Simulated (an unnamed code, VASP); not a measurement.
**Two plane-wave programs on La2Zr3O**

```
La Zr O
1.0
     4.15775    0.00000    0.00000
    -2.07887    3.60071    0.00000
     0.00000    0.00000    7.77113
La Zr O
2 3 1
Cartesian
  2.0789 1.2002 1.8297
  2.0789 1.2002 5.9414
  0.0000 0.0000 3.8856
  0.0000 2.4005 0.0000
  0.0000 2.4005 3.8856
  0.0000 0.0000 0.0000
```

Change from the starting cell: species swapped into the Ce2NiGe3 type (P-6m2, No. 187).

Alike in both runs: task relaxation of cell and atoms; functional PBE; k mesh 6 × 6 × 2; occupations gaussian, width 0.1 eV; no spin polarisation.

```csv
,VASP,unnamed code
version,VASP 6.6.1,unnamed code
potentials or method,"VASP PAW PBE potentials, release 64 (La, Zr_sv, O), cutoff 600 eV","scalar-relativistic, plane waves, PAW"
valence electrons in the cell,64,64
```

VASP gave:

| Quantity | Value |
| --- | --- |
| gap on the k mesh at the Fermi level, each at its own relaxed structure (eV) | none |
| relaxed volume (Å³/atom) | 24.49 |
| relaxed cell length with the largest relative difference (Å) | 8.270 |

What did the unnamed code give for the same quantities?

gap on the k mesh at the Fermi level, each at its own relaxed structure (eV): none; relaxed volume (Å³/atom): 24.45; relaxed cell length with the largest relative difference (Å): 8.330.

A gap of «none» marks a metal or a gap that the smearing closes.

The k mesh is coarse, so the values compare programs but aren't converged. Spin-orbit coupling is off throughout. Noted on VASP's run: the volume moved by over 15 %.

Run times:

- unnamed code: 26 s of wall time on 1 thread of an AMD EPYC 9R45 (Zen 5), started by `dft run input.yaml --threads 1 --pin off --max-ram 2560MiB --backend cpu --events-out ev --progress --plain --runs-dir out`.

Each run was timed once on a shared host, so it is rough. The unnamed code's time covers its whole relaxation, of 8 steps. The unnamed code was a development build.
